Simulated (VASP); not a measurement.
**Te2Pt: single point with PBE**

Te2Pt, a slab with vacuum:

```
Te Pt
1.0
     4.03366    0.00000    0.00000
    -2.01683    3.49325    0.00000
     0.00000    0.00000   62.00699
Te Pt
8 4
Direct
  0.66667 0.33333 0.35376
  0.33333 0.66667 0.39803
  0.66667 0.33333 0.43666
  0.33333 0.66667 0.48083
  0.66667 0.33333 0.51917
  0.33333 0.66667 0.56334
  0.66667 0.33333 0.60197
  0.33333 0.66667 0.64624
  0.00000 0.00000 0.37625
  0.00000 0.00000 0.45869
  0.00000 0.00000 0.54131
  0.00000 0.00000 0.62375
```

```json
{
 "Program": "VASP 6.6.1",
 "Task": "single point",
 "Functional": "PBE",
 "Potentials or basis": "VASP PAW PBE potentials, release 64 (Te, Pt)",
 "Cutoff": "400 eV",
 "k mesh": "12 × 12 × 1",
 "Occupations": "gaussian, width 0.1 eV",
 "Spin": "no spin polarisation",
 "Dipole correction": "yes",
 "Further INCAR settings": "ALGO = Normal; EDIFF = 1e-06; NBANDS = 56; NELMDL = -8"
}
```

```yaml
Largest_force: 0.120 eV/Å
Band_gap_on_the_k_mesh: zero (bands 44 and 45 overlap by 1.09 eV)
Work_function_of_the_upper_face: 4.38 eV
Work_function_of_the_lower_face: 4.38 eV
```

Forces on the atoms (eV/Å):
```
Te   0.000  0.000 -0.120
Te   0.000  0.000 -0.089
Te   0.000  0.000  0.018
Te   0.000  0.000 -0.030
Te   0.000  0.000  0.030
Te   0.000  0.000 -0.018
Te   0.000  0.000  0.089
Te   0.000  0.000  0.120
Pt   0.000  0.000 -0.109
Pt   0.000  0.000 -0.005
Pt   0.000  0.000  0.005
Pt   0.000  0.000  0.109
```

Levels at points of the mesh, in eV from the Fermi level:
```csv
k point,band 40,band 41,band 42,band 43,band 44,band 45,band 46,band 47,band 48,band 49
"(0.00, 0.00, 0.00)",-0.64,-0.47,-0.47,0.31,1.01,1.01,1.18,1.45,1.45,1.88
"(0.50, 0.00, 0.00)",-2.59,-2.32,-2.22,-1.51,-0.93,0.31,0.48,0.93,1.11,1.49
```

Run time: 45 min on 1 thread of Oxide Virtual Turin-like Processor (shared host), peak memory 0.94 GiB.

Caveat: spin-orbit coupling is left out, which moves the levels of the heavy elements.
